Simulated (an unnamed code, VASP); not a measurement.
## One calculation of NaH, two programs

INCAR

```
SYSTEM = NaH
ALGO = Normal
EDIFF = 1E-6
EDIFFG = -0.005
ENCUT = 600
GGA = PE
IBRION = 2
ISIF = 3
ISMEAR = -1
LASPH = .True.
LCHARG = .False.
LREAL = .False.
LWAVE = .False.
NELM = 60
NSW = 60
PREC = Accurate
SIGMA = 0.08
```

Contents of KPOINTS:

```
k-points
0
Gamma
  12 12 12
  0 0 0
```

Contents of POSCAR:

```
NaH
1.0
    3.2068613193      0.0000000000      0.0000000000
    0.0000000000      3.2068613193      0.0000000000
    0.0000000000      0.0000000000      3.2068613193
Na H
1 1
Direct
    0.0000000000      0.0000000000      0.0000000000
    0.5000000000      0.5000000000      0.5000000000
```

Input for the unnamed code:

```yaml
crystal:
  lattice:
    - [3.2068613193, 0.0, 0.0]
    - [0.0, 3.2068613193, 0.0]
    - [0.0, 0.0, 3.2068613193]
  atoms:
    - { symbol: Na, position: [0.0, 0.0, 0.0] }
    - { symbol: H, position: [0.5, 0.5, 0.5] }
kpoints:
  mp_grid: { grid: [12, 12, 12] }
scf:
  occupations: { method: fermi_dirac, width: 0.08 }
hamiltonian:
  xc: pbe
  pseudopotentials: { kind: paw }
output:
  forces: true
  stress: true
relax:
  f_tol: 0.005
  max_steps: 40
  cell: {}
```

Alike in both runs: task relaxation of cell and atoms; functional PBE; k mesh 12 × 12 × 12; occupations fermi-dirac, width 0.08 eV; no spin polarisation.

|  | VASP | unnamed code |
| --- | --- | --- |
| version | VASP 6.6.1 | unnamed code |
| potentials or method | VASP PAW PBE potentials, release 64 (Na_pv, H) | PAW with the unnamed code's default frozen-core files, scalar-relativistic |
| plane-wave cutoff (eV) | 600 | 420 |
| valence electrons in the cell | 8 | 10 |

```csv
,VASP,unnamed code,unnamed code less VASP
relaxed volume (Å³/atom),13.02,13.02,+0.005
relaxed cell length with the largest relative difference (Å),2.964,2.964,+0.0004
```

VASP's potentials hold 8 valence electrons a cell and the unnamed code's 10, so a difference there can come from the potentials and not from the codes.

Noted on VASP's run: the volume moved by over 15 %.

Run times:

|  | unnamed code | VASP |
| --- | --- | --- |
| wall time | 7.7 s | not given |
| run on | 1 thread | 1 core |
| processor | Arm Neoverse V2 | Intel Xeon 6975P-C (Granite Rapids) |
| launch command | `dft run input.yaml --threads 1 --pin off --max-ram 2048MiB --backend cpu --events-out ev --progress --plain --runs-dir out` | `mpirun -np 1 vasp_std > vasp.out` |

Each time is that of a single run on a host shared with other jobs, which can slow it. The unnamed code's time covers its whole relaxation, of 8 steps. The unnamed code was a development build.
